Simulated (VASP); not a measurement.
# Cr (I4/mmm) in VASP: notebook

Cr is run at these levels: PBE; tasks: single point.

Program: VASP 6.6.1. These are calculated values, not measurements. Logs are shortened: lines on timing, memory, paths and dates and some standing lists are left out, and cuts for length are marked.

**1. The cell of the first run**

Symmetry: I4/mmm, No. 139, tetragonal system. Conventional cell: a = 2.999 Å, b = 2.999 Å, c = 2.653 Å, α = 90.00°, β = 90.00°, γ = 90.00°. Within 3.3 Å of Cr (site symmetry 4/mmm) lie 14 Cr at 2.50 to 3.00 Å.

**2. Single point, PBE (strain +0.040 along x and y, -0.080 along z)**

Input file INCAR:

```
PREC = Accurate ; ENCUT = 520
EDIFF = 1E-6 ; ISMEAR = 0
SIGMA = 0.15 ; LREAL = False
LASPH = True ; NELM = 60
ALGO = Fast ; ISIF = 2
LWAVE = False ; LCHARG = False
GGA = PE ; NBANDS = 12
```

Input file KPOINTS:

```
Automatic mesh
0
Gamma
  24 24 24
```

Input file POSCAR:

```
Cr
1.0
   -1.4996280000      1.4996280000      1.3265940000
    1.4996280000     -1.4996280000      1.3265940000
    1.4996280000      1.4996280000     -1.3265940000
Cr
1
Direct
    0.0000000000      0.0000000000      0.0000000000
```

Potentials or basis: VASP PAW PBE potentials, release 64 (Cr_pv).

The run is started by

```sh
$ cat potpaw_PBE.64/Cr_pv/POTCAR > POTCAR
$ mpirun -np 1 vasp_std > vasp.out
```

OUTCAR:

```text
PREC = Accurate
   ENCUT = 520
   EDIFF = 1E-6
   ISMEAR = 0
   LREAL = False
   LASPH = True
   NELM = 60
   ISIF = 2
   GGA = PE

 ion  position               nearest neighbor table
   1  0.000  0.000  0.000-

  LATTYP: Found a body centered tetragonal cell.
 ALAT       =     2.9992560000
 C/A-ratio  =     0.8846153846

  Lattice vectors:

 A1 = (  -1.4996280000,   1.4996280000,   1.3265940000)
 A2 = (   1.4996280000,  -1.4996280000,   1.3265940000)
 A3 = (   1.4996280000,   1.4996280000,  -1.3265940000)

Analysis of symmetry for initial positions (statically):
=====================================================================
 Subroutine PRICEL returns:
 Original cell was already a primitive cell.

 Routine SETGRP: Setting up the symmetry group for a
 body centered tetragonal supercell.

 Subroutine GETGRP returns: Found 16 space group operations
 (whereof 16 operations were pure point group operations)
 out of a pool of 16 trial point group operations.

The static configuration has the point symmetry D_4h.

Analysis of symmetry for dynamics (positions and initial velocities):
=====================================================================
 Subroutine PRICEL returns:
 Original cell was already a primitive cell.

 Routine SETGRP: Setting up the symmetry group for a
 body centered tetragonal supercell.

 Subroutine GETGRP returns: Found 16 space group operations
 (whereof 16 operations were pure point group operations)
 out of a pool of 16 trial point group operations.

The dynamic configuration has the point symmetry D_4h.

 Subroutine INISYM returns: Found 16 space group operations
 (whereof 16 operations are pure point group operations),
 and found     1 'primitive' translations

----------------------------------------------------------------------------------------

                                     Primitive cell

  volume of cell :      11.9334

  direct lattice vectors                    reciprocal lattice vectors
    -1.499628000  1.499628000  1.326594000     0.000000000  0.333416021  0.376905067
     1.499628000 -1.499628000  1.326594000     0.333416021  0.000000000  0.376905067
     1.499628000  1.499628000 -1.326594000     0.333416021  0.333416021  0.000000000

  length of vectors
     2.501523519  2.501523519  2.501523519     0.503213346  0.503213346  0.471521458

  position of ions in fractional coordinates (direct lattice)
     0.000000000  0.000000000  0.000000000

  ion indices of the primitive-cell ions
[... 82 lines left out ...]
   POTIM  = 0.5000    time-step for ionic-motion
   TEBEG  =    0.0;   TEEND  =   0.0 temperature during run
   PSTRESS=    0.0 pullay stress
   NELECT =      12.0000    total number of electrons
   NUPDOWN=      -1.0000    fix difference up-down
   EMIN   =  10.00;   EMAX   =-10.00  energy-range for DOS
   EFERMI =   0.00;   METHOD = LEGACY
   ISMEAR =     0;   SIGMA  =   0.15  broadening in eV -4-tet -1-fermi 0-gaus
   EFERMI_NEDOS =   21; number of points for ismear=-14 and -15
   IALGO  =     68    algorithm
   IMIX   =      4    mixing-type and parameters
     AMIX     =   0.40;   BMIX     =  1.00
     AMIX_MAG =   1.60;   BMIX_MAG =  1.00
  volume/ion in A,a.u.               =      11.93        80.53
  Fermi-wavevector in a.u.,A,eV,Ry     =   1.640137  3.099410 36.600358  2.690050
  Thomas-Fermi vector in A             =   2.730826
   LORBIT       =      0    0 simple, 1 ext, 2 COOP (PROOUT), +10 PAW based schemes
   GGA     = PE    functional components
   LHFCALC =     F    Hartree Fock is set to
   AEXX    =    0.0000 exact exchange contribution
   IVDW    =     0    specifies the selected vdW correction
   LEPSILON=     F    determine dielectric tensor
   LRPA    =     F    only Hartree local field effects (RPA)
 non-spin polarized calculation
 RMM-DIIS sequential band-by-band and
 Gauss-broadening in eV      SIGMA  =   0.15
  energy-cutoff  :      520.00
  volume of cell :       11.93
 maximum number of plane-waves:       337
   NGX =  9   NGY =  9   NGZ =  9

 number of electron      12.0000003 magnetization

 Free energy of the ion-electron system (eV)
  ---------------------------------------------------
  ext. energy  EPLUGINS =         0.00000000
  ---------------------------------------------------
  free energy    TOTEN  =        -9.39127292 eV

  energy without entropy =       -9.38023817  energy(sigma->0) =       -9.38575554

 E-fermi :  10.5085     XC(G=0): -13.4798

 val. band max:       10.5084004239   @ k =  -0.3750   0.4167   0.2500
 cond. band min:      10.5112462070   @ k =  -0.4583   0.5000   0.2500
 fundamental gap:      0.0028457831
 Fermi energy:        10.5084602344

 k-point     1 :       0.0000    0.0000    0.0000
  band No.  band energies     occupation
      1     -32.2500      2.00000
      2     -32.2500      2.00000
      3     -32.1561      2.00000
      4       2.7838      2.00000
      5       9.0419      2.00000
      6      10.1098      1.99983
      7      10.1098      1.99983
      8      10.9715      0.00001
      9      12.0583      0.00000
     10      17.6481      0.00000
     11      31.6604      0.00000
     12      31.6604      0.00000
[... 331 lines left out ...]
 k-point    24 :       0.4583    0.0417    0.0000
  band No.  band energies     occupation
      1     -33.0266      2.00000
      2     -32.5228      2.00000
      3     -32.2745      2.00000
      4       6.2854      2.00000
      5       7.8705      2.00000
      6      11.3437      0.00000
      7      11.8409      0.00000
      8      12.6511      0.00000
      9      13.4117      0.00000
     10      17.6408      0.00000
     11      20.6105      0.00000
     12      26.8307      0.00000

 [... further k-points ...]

------------------------ aborting loop because EDIFF is reached ----------------------------------------

  FORCE on cell =-STRESS in cart. coord.  units (eV):
  Direction    XX          YY          ZZ          XY          YZ          ZX
  --------------------------------------------------------------------------------------
  -------------------------------------------------------------------------------------
  Total       -1.3474779     -1.3474779      1.3429625      0.0000000      0.0000000      0.0000000
  in kB     -180.9118992   -180.9118992    180.3056599      0.0000000      0.0000000      0.0000000
  external PRESSURE =     -60.5060462 kB  Pullay stress =       0.0000000 kB

 VOLUME and BASIS-vectors are now :
 -----------------------------------------------------------------------------
  energy-cutoff  :      520.00
  volume of cell :       11.93
      direct lattice vectors                 reciprocal lattice vectors
    -1.499628000  1.499628000  1.326594000     0.000000000  0.333416021  0.376905067
     1.499628000 -1.499628000  1.326594000     0.333416021  0.000000000  0.376905067
     1.499628000  1.499628000 -1.326594000     0.333416021  0.333416021  0.000000000

 POSITION                                       TOTAL-FORCE (eV/Angst)
 -----------------------------------------------------------------------------------
      0.00000      0.00000      0.00000         0.000000     -0.000000      0.000000
 -----------------------------------------------------------------------------------
    total drift:                                0.000000     -0.000000      0.000000

  FREE ENERGIE OF THE ION-ELECTRON SYSTEM (eV)
  ---------------------------------------------------
  free  energy   TOTEN  =        -9.3912729181 eV

  energy  without entropy=       -9.3802381695  energy(sigma->0) =       -9.38575554
```

stdout:

```text
POSCAR found type information on POSCAR Cr
 POSCAR found :  1 types and       1 ions
 scaLAPACK will be used
 LDA part: xc-table for (Slater+PW92), standard interpolation
 POSCAR, INCAR and KPOINTS ok, starting setup
 FFT: planning ... GRIDC
 FFT: planning ... GRID_SOFT
 FFT: planning ... GRID
 WAVECAR not read
 entering main loop
WARNING in EDDRMM: call to ZHEGV failed, returncode =   6  3     10
WARNING in EDDRMM: call to ZHEGV failed, returncode =   6  3     10
```

Wall time 59 s (1 thread of Intel Xeon 6975P-C (Granite Rapids), shared host); peak memory 0.25 GiB.

Results:

| Property | Result |
| --- | --- |
| Free energy | -9.3913 eV |
| Pressure | -6.1 GPa |
| Band gap on the k mesh | zero (band 6 reaches 12.83 eV, above the bottom of band 7 at 9.74 eV) |

Caveat: the cell differs from its parent crystal (strain +0.040 along x and y, -0.080 along z); the run has no spin polarisation. Spin polarisation is off, so any magnetic state and its effect on volume and gap are missing.

**3. Single point, PBE (strain -0.080 along x and y, +0.040 along z)**

Input file INCAR:

```
SYSTEM = Cr
PREC = Accurate
ENCUT = 520
EDIFF = 1E-7
ISMEAR = 0
SIGMA = 0.15
LREAL = .FALSE.
LASPH = .TRUE.
NELM = 60
ALGO = Normal
ISIF = 2
LWAVE = .FALSE.
LCHARG = .FALSE.
GGA = PE
NBANDS = 12
```

Input file KPOINTS:

```
regular mesh
0
G
  24 24 24
  0 0 0
```

Input file POSCAR:

```
Cr
1.0
   -1.3265940000      1.3265940000      1.4996280000
    1.3265940000     -1.3265940000      1.4996280000
    1.3265940000      1.3265940000     -1.4996280000
Cr
1
Direct
    0.0000000000      0.0000000000      0.0000000000
```

Potentials or basis: VASP PAW PBE potentials, release 64 (Cr_pv).

The run is started by

```sh
$ cat potpaw_PBE.64/Cr_pv/POTCAR > POTCAR
$ mpirun -np 1 vasp_std > vasp.out
```

It took 42 s on 1 thread of Intel Xeon 6975P-C (Granite Rapids), shared host; peak memory 0.23 GiB.

It converged, with:

| Property | Result |
| --- | --- |
| Free energy | -9.3148 eV |
| Pressure | 30.2 GPa |
| Band gap on the k mesh | zero (band 6 reaches 14.95 eV, above the bottom of band 7 at 11.54 eV) |

Stress tensor (GPa, compression positive):
```
44.32  0.00  0.00
 0.00 44.32  0.00
 0.00  0.00  1.83
```

Levels at points of the mesh, in eV from the Fermi level:
```tsv
k point	band 2	band 3	band 4	band 5	band 6	band 7	band 8	band 9	band 10	band 11
(0.00, 0.00, 0.00)	-42.57	-42.57	-8.18	-1.26	-1.26	-0.25	0.58	1.68	7.19	21.36
(0.50, 0.00, 0.00)	-42.89	-42.59	-4.83	-2.27	0.46	1.04	1.92	3.08	7.19	10.72
(0.50, 0.50, 0.00)	-43.03	-42.68	-5.03	-3.56	2.01	2.10	2.23	3.30	7.19	11.92
(0.50, 0.50, 0.50)	-43.27	-43.27	-5.09	-4.67	2.62	2.88	2.88	7.19	8.51	13.07
```

Caveat: the cell differs from its parent crystal (strain -0.080 along x and y, +0.040 along z); the run has no spin polarisation.

**4. Single point, PBE (strain +0.040 along x and y, -0.040 along z)**

Input file INCAR:

```
SYSTEM = Cr
PREC = Accurate ; ENCUT = 520
EDIFF = 1E-7 ; ISMEAR = 0
SIGMA = 0.15 ; LREAL = .False.
LASPH = .True. ; NELM = 80
ALGO = Fast ; ISIF = 2
LWAVE = .False. ; LCHARG = .False.
GGA = PE ; NBANDS = 12
```

Input file KPOINTS:

```
regular mesh
0
Gamma
  24 24 24
  0 0 0
```

Input file POSCAR:

```
Cr
1.0
   -1.4996280000      1.4996280000      1.3842720000
    1.4996280000     -1.4996280000      1.3842720000
    1.4996280000      1.4996280000     -1.3842720000
Cr
1
Direct
    0.0000000000      0.0000000000      0.0000000000
```

The run is started by

```sh
$ cat potpaw_PBE.64/Cr_pv/POTCAR > POTCAR
$ mpirun -np 1 vasp_std > vasp.out
```

Wall time 57 s (1 thread of Intel Xeon Platinum 8559C (Emerald Rapids), shared host); peak memory 0.25 GiB.

It converged, with:

```
Free energy            : -9.4196 eV
Pressure               : -15.9 GPa
Band gap on the k mesh : zero (band 6 reaches 12.10 eV, above the bottom of band 7 at 9.21 eV)
```

Stress tensor (GPa, compression positive):
```
-23.67   0.00   0.00
  0.00 -23.67   0.00
  0.00   0.00  -0.47
```

Levels at points of the mesh, in eV from the Fermi level:
```tsv
k point	band 3	band 4	band 5	band 6	band 7	band 8	band 9	band 10
(0.00, 0.00, 0.00)	-42.78	-7.57	-1.21	-0.57	-0.57	0.67	1.32	7.08
(0.50, 0.00, 0.00)	-42.83	-4.07	-2.42	1.01	1.22	1.68	2.54	7.07
(0.50, 0.50, 0.00)	-42.81	-4.04	-1.69	0.51	0.58	1.14	2.49	7.07
(0.50, 0.50, 0.50)	-43.20	-3.97	-3.75	2.17	2.17	2.29	7.08	9.03
```

Caveat: the cell differs from its parent crystal (strain +0.040 along x and y, -0.040 along z); the run has no spin polarisation.

[end of part 1 of 2]
